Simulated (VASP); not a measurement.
Write the native input for VASP 6.6.1 that does the following.

| Item | Value |
| --- | --- |
| Task | single point |
| Functional | PBEsol |
| Potentials or basis | VASP PAW PBE potentials, release 64 (W_sv, S) |
| Cutoff | 500 eV |
| k mesh | 14 × 14 × 14 |
| Occupations | gaussian, width 0.1 eV |
| Spin | no spin polarisation |
| Dipole correction | no |
| Further INCAR settings | ALGO = Normal; EDIFF = 1e-06; NBANDS = 17 |

The structure of WS lies in POSCAR:

```
WS
1.0
    2.9759017644      0.0000000000      0.0000000000
    0.0000000000      2.9759017644      0.0000000000
    0.0000000000      0.0000000000      2.9759017644
W S
1 1
Direct
    0.0000000000      0.0000000000      0.0000000000
    0.5000000000      0.5000000000      0.5000000000
```

One way to write it, as run:

INCAR

```
SYSTEM = WS
ALGO = Normal
EDIFF = 1E-6
ENCUT = 500
GGA = PS
GGA_COMPAT = .FALSE.
ISIF = 2
ISMEAR = 0
LASPH = .TRUE.
LCHARG = .FALSE.
LREAL = .FALSE.
LWAVE = .FALSE.
NBANDS = 17
NELM = 120
PREC = Accurate
SIGMA = 0.1
```

KPOINTS

```
k-points
0
G
  14 14 14
  0 0 0
```

Potentials or basis: VASP PAW PBE potentials, release 64 (W_sv, S).

Command:

```console
$ cat potpaw_PBE.64/W_sv/POTCAR potpaw_PBE.64/S/POTCAR > POTCAR
$ mpirun -np 1 vasp_std > vasp.out
```

It gave:

```
Pressure               : 0.8 GPa
Band gap on the k mesh : zero (bands 10 and 11 overlap by 3.82 eV)
```

Caveat: the PAW data sets were made with another functional, which shifts forces and pressure a little; spin-orbit coupling is left out, which moves the levels of the heavy elements.

Wall time 21 s on 1 thread of Intel Xeon 8481C, on a shared host, peak memory 0.18 GiB.
